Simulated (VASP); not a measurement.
Wanted: the native input for a VASP 6.6.1 run.

```yaml
Task: single point
Functional: PBE
Potentials_or_basis: VASP PAW PBE potentials, release 64 (Mn_sv, O)
Cutoff: 700 eV
k_mesh: 10 × 10 × 6
Occupations: gaussian, width 0.05 eV
Spin: collinear spin
Starting_moments: "[3.15, -0.15, -0.15] μB"
Hubbard_terms: Mn d U = 3.9 eV
Dipole_correction: no
Further_INCAR_settings: ALGO = Normal; EDIFF = 1e-06; NBANDS = 24
```

The structure of MnO2 lies in POSCAR:

```
MnO2
1.0
    2.9176070627      0.0000000000      0.0000000000
   -1.4588035313      2.5267218345      0.0000000000
    0.0000000000      0.0000000000      5.2137478379
Mn O
1 2
Direct
    0.0000000000      0.0000000000      0.0000000000
    0.3333333333      0.6666666667      0.1826645439
    0.6666666667      0.3333333333      0.8173354561
```

One way to write it, as run:

INCAR

```
  ALGO = Normal
  EDIFF = 1E-6
  ENCUT = 700
  GGA = PE
  GGA_COMPAT = False
  ISIF = 2
  ISMEAR = 0
  ISPIN = 2
  LASPH = True
  LCHARG = False
  LDAU = True
  LDAUJ = 0 0
  LDAUL = 2 -1
  LDAUPRINT = 1
  LDAUTYPE = 2
  LDAUU = 3.9 0
  LMAXMIX = 4
  LORBIT = 11
  LREAL = False
  LWAVE = False
  MAGMOM = 3.15 -0.15 -0.15
  NBANDS = 24
  NELM = 200
  PREC = Accurate
  SIGMA = 0.05
```

KPOINTS

```
k-points
0
Gamma
  10 10 6
```

Potentials or basis: VASP PAW PBE potentials, release 64 (Mn_sv, O).

Run with:

```bash
$ cat potpaw_PBE.64/Mn_sv/POTCAR potpaw_PBE.64/O/POTCAR > POTCAR
$ mpirun -np 1 vasp_std > vasp.out
```

It gave:

- Pressure: -1.4 GPa
- Largest force: 0.065 eV/Å
- Band gap on the k mesh: 1.95 eV (least direct gap 2.12 eV)
- Net moment: 3.00 μB per cell
- Site moments: Mn +3.11; O -0.10 μB
- Valence electrons inside the program's atomic spheres: Mn 12.70; O 4.99

Caveat: a cell with one magnetic atom can't hold antiferromagnetic order, which such compounds often take.

Run time: 6.5 min on 1 thread of AMD EPYC 7R43 64-Core Processor (Zen 3) (shared host), peak memory 0.29 GiB.
